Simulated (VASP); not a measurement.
# Y (I4_1/amd) in VASP: a series of runs

Y is run at these levels: PBEsol; tasks: relaxation of cell and atoms.

Program: VASP 6.6.1. These are calculated values, not measurements. Logs are shortened: lines on timing, memory, paths and dates and some standing lists are left out, and cuts for length are marked.

## (1) The cell of the first run

It takes space group I4_1/amd (No. 141, tetragonal). Conventional cell: a = 5.179 Å, b = 5.179 Å, c = 3.048 Å, α = 90.00°, β = 90.00°, γ = 90.00°. Y (site symmetry -4m2) has 10 Y at 2.70 to 3.45 Å within 3.6 Å.

## (2) Relaxation of cell and atoms, PBEsol, target pressure 29 GPa, at which the enthalpy is minimised

INCAR reads:

```
SYSTEM = Y
  ALGO = Normal
  EDIFF = 1E-6
  EDIFFG = -0.005
  ENCUT = 600
  GGA = PS
  IBRION = 2
  ISIF = 3
  ISMEAR = -1
  LASPH = .True.
  LCHARG = .False.
  LREAL = .False.
  LWAVE = .False.
  NELM = 60
  NSW = 32
  PREC = Accurate
  PSTRESS = 290.0
  SIGMA = 0.05
```

KPOINTS reads:

```
k-points
0
Gamma
  15 15 15
  0 0 0
```

POSCAR reads:

```
Y
1.0
   -2.5895636399      2.5895636399      1.5238804332
    2.5895636399     -2.5895636399      1.5238804332
    2.5895636399      2.5895636399     -1.5238804332
Y
2
Direct
   -0.3750000000     -0.1250000000     -0.2500000000
    0.3750000000      0.1250000000      0.2500000000
```

Potentials or basis: VASP PAW PBE potentials, release 64 (Y_sv).

The run is started by

```
$ cat potpaw_PBE.64/Y_sv/POTCAR > POTCAR
$ mpirun -np 1 vasp_std > vasp.out
```

OUTCAR:

```text
SYSTEM = Y
   EDIFF = 1E-6
   EDIFFG = -0.005
   ENCUT = 600
   GGA = PS
   IBRION = 2
   ISIF = 3
   ISMEAR = -1
   LASPH = .True.
   LREAL = .False.
   NELM = 60
   NSW = 32
   PREC = Accurate
   PSTRESS = 290.0

 ion  position               nearest neighbor table
   1  0.625  0.875  0.750-   2 2.70   2 2.70   2 2.70   2 2.70   2 3.45   2 3.45   2 3.45   2 3.45

   2  0.375  0.125  0.250-   1 2.70   1 2.70   1 2.70   1 2.70   1 3.45   1 3.45   1 3.45   1 3.45

  LATTYP: Found a body centered tetragonal cell.
 ALAT       =     5.1791272798
 C/A-ratio  =     0.5884699683

  Lattice vectors:

 A1 = (  -2.5895636399,   2.5895636399,   1.5238804332)
 A2 = (   2.5895636399,  -2.5895636399,   1.5238804332)
 A3 = (   2.5895636399,   2.5895636399,  -1.5238804332)

Analysis of symmetry for initial positions (statically):
=====================================================================
 Subroutine PRICEL returns:
 Original cell was already a primitive cell.

 Routine SETGRP: Setting up the symmetry group for a
 body centered tetragonal supercell.

 Subroutine GETGRP returns: Found 16 space group operations
 (whereof  4 operations were pure point group operations)
 out of a pool of 16 trial point group operations.

The static configuration has the point symmetry C_2h.
 The point group associated with its full space group is D_4h.

Analysis of symmetry for dynamics (positions and initial velocities):
=====================================================================
 Subroutine PRICEL returns:
 Original cell was already a primitive cell.

 Routine SETGRP: Setting up the symmetry group for a
 body centered tetragonal supercell.

 Subroutine GETGRP returns: Found 16 space group operations
 (whereof  4 operations were pure point group operations)
 out of a pool of 16 trial point group operations.

The dynamic configuration has the point symmetry C_2h.
 The point group associated with its full space group is D_4h.

 Subroutine INISYM returns: Found 16 space group operations
 (whereof  4 operations are pure point group operations),
 and found     1 'primitive' translations

----------------------------------------------------------------------------------------

                                     Primitive cell

  volume of cell :      40.8756

  direct lattice vectors                    reciprocal lattice vectors
    -2.589563640  2.589563640  1.523880433     0.000000000  0.193082723  0.328109732
     2.589563640 -2.589563640  1.523880433     0.193082723  0.000000000  0.328109732
     2.589563640  2.589563640 -1.523880433     0.193082723  0.193082723  0.000000000

  length of vectors
     3.966596938  3.966596938  3.966596938     0.380705837  0.380705837  0.273060206

  position of ions in fractional coordinates (direct lattice)
     0.625000000  0.875000000  0.750000000
     0.375000000  0.125000000  0.250000000

  ion indices of the primitive-cell ions
   primitive index   ion index
                 1           1
                 2           2

----------------------------------------------------------------------------------------

 KPOINTS: k-points

Automatic generation of k-mesh.
 Grid dimensions read from file:
 generate k-points for:   15   15   15

 Generating k-lattice:

  Cartesian coordinates                     Fractional coordinates (reciprocal lattice)
     0.000000000  0.012872182  0.021873982     0.066666667  0.000000000  0.000000000
     0.012872182  0.000000000  0.021873982     0.000000000  0.066666667  0.000000000
     0.012872182  0.012872182  0.000000000     0.000000000  0.000000000  0.066666667

  Length of vectors
     0.025380389  0.025380389  0.018204014

  Shift w.r.t. Gamma in fractional coordinates (k-lattice)
     0.000000000  0.000000000  0.000000000

 Subroutine IBZKPT returns following result:
 ===========================================

 Found    288 irreducible k-points:

 Following reciprocal coordinates:
            Coordinates               Weight
  0.000000  0.000000  0.000000      1.000000
  0.066667  0.000000  0.000000      8.000000
  0.133333  0.000000  0.000000      8.000000
  0.200000 -0.000000  0.000000      8.000000
  0.266667  0.000000  0.000000      8.000000
  0.333333 -0.000000  0.000000      8.000000
[... 16 lines left out ...]
  0.133333  0.133333  0.000000      8.000000
  0.200000  0.133333  0.000000     16.000000
 [... further k-points ...]
   k-points           NKPTS =    288   k-points in BZ     NKDIM =    288   number of bands    NBANDS=     15
   number of dos      NEDOS =    301   number of ions     NIONS =      2
   total plane-waves  NPLWV =  32768
   dimension x,y,z NGX =    32 NGY =   32 NGZ =   32
   dimension x,y,z NGXF=    64 NGYF=   64 NGZF=   64
   ions per type =               2
   NGX,Y,Z   is equivalent  to a cutoff of  13.41, 13.41, 13.41 a.u.
   NGXF,Y,Z  is equivalent  to a cutoff of  26.82, 26.82, 26.82 a.u.
 SYSTEM =  Y
   PREC   = accura    normal or accurate (medium, high low for compatibility)
   ISTART =      0    job   : 0-new  1-cont  2-samecut
   ICHARG =      2    charge: 1-file 2-atom 10-const
   ISPIN  =      1    spin polarized calculation?
   LNONCOLLINEAR =      F non collinear calculations
   LSORBIT =      F    spin-orbit coupling
   LASPH  =      T    aspherical Exc in radial PAW
   ENCUT  =  600.0 eV  44.10 Ry    6.64 a.u.   7.92  7.92  7.92*2*pi/ulx,y,z
   NELM   =     60;   NELMIN=  2; NELMDL= -5     # of ELM steps
   EDIFF  = 0.1E-05   stopping-criterion for ELM
   LREAL  =      F    real-space projection
   EDIFFG = -.5E-02   stopping-criterion for IOM
   NSW    =     32    number of steps for IOM
   IBRION =      2    ionic relax: 0-MD 1-quasi-New 2-CG
   NFREE  =      1    steps in history (QN), initial steepest desc. (CG)
   ISIF   =      3    stress and relaxation
   ISYM   =      2    0-nonsym 1-usesym 2-fastsym
   POTIM  = 0.5000    time-step for ionic-motion
   TEBEG  =    0.0;   TEEND  =   0.0 temperature during run
   PSTRESS=  290.0 pullay stress
   NELECT =      22.0000    total number of electrons
   NUPDOWN=      -1.0000    fix difference up-down
   EMIN   =  10.00;   EMAX   =-10.00  energy-range for DOS
   EFERMI =   0.00;   METHOD = LEGACY
   ISMEAR =    -1;   SIGMA  =   0.05  broadening in eV -4-tet -1-fermi 0-gaus
   EFERMI_NEDOS =   21; number of points for ismear=-14 and -15
   IALGO  =     38    algorithm
   IMIX   =      4    mixing-type and parameters
     AMIX     =   0.40;   BMIX     =  1.00
     AMIX_MAG =   1.60;   BMIX_MAG =  1.00
  volume/ion in A,a.u.               =      20.44       137.92
  Fermi-wavevector in a.u.,A,eV,Ry     =   1.331663  2.516478 24.127574  1.773327
  Thomas-Fermi vector in A             =   2.460657
   LORBIT       =      0    0 simple, 1 ext, 2 COOP (PROOUT), +10 PAW based schemes
   GGA     = PS    functional components
   LHFCALC =     F    Hartree Fock is set to
   AEXX    =    0.0000 exact exchange contribution
   IVDW    =     0    specifies the selected vdW correction
   LEPSILON=     F    determine dielectric tensor
   LRPA    =     F    only Hartree local field effects (RPA)
 conjugate gradient relaxation of ions
 non-spin polarized calculation
  energy-cutoff  :      600.00
  volume of cell :       40.88
 maximum number of plane-waves:      1390
   NGX = 15   NGY = 15   NGZ = 15

--------------------------------------- Ionic step        1  -------------------------------------------

 number of electron      22.0000001 magnetization

 Free energy of the ion-electron system (eV)
  ---------------------------------------------------
  ext. energy  EPLUGINS =         0.00000000
  ---------------------------------------------------
  free energy    TOTEN  =       -11.35736489 eV

  energy without entropy =      -11.34206070  energy(sigma->0) =      -11.34971279

------------------------ aborting loop because EDIFF is reached ----------------------------------------

  FORCE on cell =-STRESS in cart. coord.  units (eV):
  Direction    XX          YY          ZZ          XY          YZ          ZX
  --------------------------------------------------------------------------------------
  -------------------------------------------------------------------------------------
  Total        7.4135284      7.4135284      7.3178097      0.0000000      0.0000000     -0.0000000
  in kB      290.5838522    290.5838522    286.8320199      0.0000000      0.0000000     -0.0000000
  external PRESSURE =      -0.6667586 kB  Pullay stress =     290.0000000 kB
[... 213 lines left out ...]
  enthalpy is  TOTEN    =        -3.9588151362 eV   P V=        7.3991692280

--------------------------------------- Ionic step        7  -------------------------------------------

 number of electron      22.0000002 magnetization

 Free energy of the ion-electron system (eV)
  ---------------------------------------------------
  ext. energy  EPLUGINS =         0.00000000
  ---------------------------------------------------
  free energy    TOTEN  =       -11.35600080 eV

  energy without entropy =      -11.34065484  energy(sigma->0) =      -11.34832782

 E-fermi :   5.4940     XC(G=0): -11.5690

 val. band max:        5.4816878722   @ k =  -0.1333   0.2000   0.1333
 cond. band min:       5.4948381935   @ k =  -0.3333  -0.4667   0.3333
 fundamental gap:      0.0131503212
 Fermi energy:         5.4940223799

 k-point     1 :       0.0000    0.0000    0.0000
  band No.  band energies     occupation
      1     -36.9114      2.00000
      2     -35.8773      2.00000
      3     -17.8207      2.00000
      4     -17.8207      2.00000
      5     -15.7617      2.00000
      6     -15.7116      2.00000
      7     -15.3863      2.00000
      8     -15.3863      2.00000
      9       0.7798      2.00000
     10       1.8716      2.00000
     11       4.9050      1.99998
     12       5.3741      1.83340
     13       6.6438      0.00000
     14       9.2486      0.00000
     15       9.2486      0.00000
[... 397 lines left out ...]
 k-point    24 :       0.2000    0.1333    0.0000
  band No.  band energies     occupation
      1     -36.6439      2.00000
      2     -35.9220      2.00000
      3     -17.7049      2.00000
      4     -17.5795      2.00000
      5     -16.7805      2.00000
      6     -16.6705      2.00000
      7     -15.5535      2.00000
      8     -15.4216      2.00000
      9       3.1195      2.00000
     10       3.2403      2.00000
     11       4.7265      2.00000
     12       5.0177      1.99985
     13       6.4986      0.00000
     14       8.3947      0.00000
     15       9.0012      0.00000

 [... further k-points ...]

------------------------ aborting loop because EDIFF is reached ----------------------------------------

  FORCE on cell =-STRESS in cart. coord.  units (eV):
  Direction    XX          YY          ZZ          XY          YZ          ZX
  --------------------------------------------------------------------------------------
  -------------------------------------------------------------------------------------
  Total        7.3935938      7.3935938      7.3956894      0.0000000      0.0000000     -0.0000000
  in kB      289.8591911    289.8591911    289.9413464      0.0000000      0.0000000     -0.0000000
  external PRESSURE =      -0.1134238 kB  Pullay stress =     290.0000000 kB
[... 17 lines left out ...]
  FREE ENERGIE OF THE ION-ELECTRON SYSTEM (eV)
  ---------------------------------------------------
  free  energy   TOTEN  =       -11.3560007980 eV

  energy  without entropy=      -11.3406548414  energy(sigma->0) =      -11.34832782

  enthalpy is  TOTEN    =        -3.9588152867 eV   P V=        7.3971855114

 reached required accuracy - stopping structural energy minimisation
```

Wall time 16 min (1 thread of Intel Xeon 8259CL, shared host); peak memory 0.37 GiB.

What came out:

| Property | Result |
| --- | --- |
| Free energy | -11.3560 eV |
| Relaxed volume | 20.43 Å³/atom |
| Relaxed cell | a = 3.968 Å, b = 3.968 Å, c = 3.968 Å, α = 98.45°, β = 98.45°, γ = 134.92° |
| Space group after relaxing (to 0.1 Å) | I4_1/amd (No. 141) |
| Energy change on relaxing (the run minimises the enthalpy) | +0.7 meV/atom |
| Ionic steps | 7 |
| Pressure after relaxing | 29.0 GPa |
| Band gap on the k mesh | zero (bands 11 and 12 overlap by 2.64 eV) |

Step by step:
```csv
step,energy change (eV),largest force (eV/Å),pressure (GPa),volume (Å³)
1,0.0000,0.0000,28.93,40.88
2,0.0090,0.0000,29.12,40.83
3,0.0078,0.0000,29.09,40.83
4,0.0074,0.0000,29.08,40.83
5,0.0076,0.0000,29.07,40.83
6,-0.0006,0.0000,28.94,40.88
7,0.0014,0.0000,28.99,40.87
```

Final structure:
```xyz
2
Lattice="-2.5916 2.5916 1.5212 2.5916 -2.5916 1.5212 2.5916 2.5916 -1.5212" Properties=species:S:1:pos:R:3 pbc="T T T"
Y     2.5916    1.2958    1.1409
Y     0.0000    1.2958    0.3803
```

Caveat: the cell is relaxed towards a set pressure, so the run minimises the enthalpy, not the energy; the PAW data sets were made with another functional, which shifts forces and pressure a little.

## (3) Relaxation of cell and atoms, PBEsol, target pressure 29 GPa, at which the enthalpy is minimised

This run uses another cell than the first one, of 21.28 Å³/atom.

INCAR reads:

```
SYSTEM = Y
ALGO     = Normal         ! electronic algorithm
EDIFF    = 1E-7           ! SCF threshold, eV
EDIFFG   = -0.005         ! ionic threshold
ENCUT    = 600            ! plane-wave cutoff, eV
GGA      = PS             ! functional
IBRION   = 2              ! ionic algorithm
ISIF     = 3              ! what is computed and relaxed
ISMEAR   = -1             ! smearing method
LASPH    = .True.         ! aspherical terms in the spheres
LCHARG   = .False.        ! write CHGCAR
LREAL    = .False.        ! projectors in reciprocal space
LWAVE    = .False.        ! write WAVECAR
NELM     = 80             ! most SCF steps
NSW      = 60             ! ionic steps
PREC     = Accurate       ! precision mode
PSTRESS  = 290.0        
SIGMA    = 0.05           ! smearing width, eV
```

KPOINTS is that of step 2.

POSCAR reads:

```
Y
1.0
   -2.6845302632      2.6845302632      1.4764916447
    2.6845302632     -2.6845302632      1.4764916447
    2.6845302632      2.6845302632     -1.4764916447
Y
2
Direct
   -0.3750000000     -0.1250000000     -0.2500000000
    0.3750000000      0.1250000000      0.2500000000
```

Potentials or basis: VASP PAW PBE potentials, release 64 (Y_sv).

The run is started by

```
$ cat potpaw_PBE.64/Y_sv/POTCAR > POTCAR
$ mpirun -np 1 vasp_std > vasp.out
```

Run time: 48 min. Hardware: 1 thread of Intel Xeon 8259CL, shared host; peak memory 0.41 GiB.

It converged, with:

```
Free energy                                                : -11.3561 eV
Relaxed volume                                             : 20.43 Å³/atom
Relaxed cell                                               : a = 3.968 Å, b = 3.968 Å, c = 3.968 Å, α = 98.45°, β = 98.45°, γ = 134.92°
Space group after relaxing (to 0.1 Å)                      : I4_1/amd (No. 141)
Energy change on relaxing (the run minimises the enthalpy) : +121.7 meV/atom
Ionic steps                                                : 9
Pressure after relaxing                                    : 29.0 GPa
Band gap on the k mesh                                     : zero (bands 11 and 12 overlap by 2.64 eV)
```

Step by step:
```tsv
step	energy change (eV)	largest force (eV/Å)	pressure (GPa)	volume (Å³)
1	0.0000	0.0000	25.14	42.56
2	0.5261	0.0000	33.93	39.45
3	0.3432	0.0000	30.96	40.40
4	0.2410	0.0000	28.86	40.88
5	0.2537	0.0000	29.16	40.81
6	0.2523	0.0000	29.13	40.82
7	0.2372	0.0000	28.89	40.90
8	0.2422	0.0000	28.97	40.87
9	0.2434	0.0000	29.00	40.87
```

Final structure:
```
CELL_PARAMETERS angstrom
-2.59172 2.59172 1.52103
2.59172 -2.59172 1.52103
2.59172 2.59172 -1.52103
ATOMIC_POSITIONS crystal
Y 0.62500 0.87500 0.75000
Y 0.37500 0.12500 0.25000
```

Levels at points of the mesh, in eV from the Fermi level:
| k point | band 7 | band 8 | band 9 | band 10 | band 11 | band 12 | band 13 | band 14 | band 15 |
| --- | --- | --- | --- | --- | --- | --- | --- | --- | --- |
| (0.00, 0.00, 0.00) | -20.88 | -20.88 | -4.72 | -3.62 | -0.59 | -0.12 | 1.15 | 3.76 | 3.76 |

Caveat: the cell is relaxed towards a set pressure, so the run minimises the enthalpy, not the energy; the PAW data sets were made with another functional, which shifts forces and pressure a little.
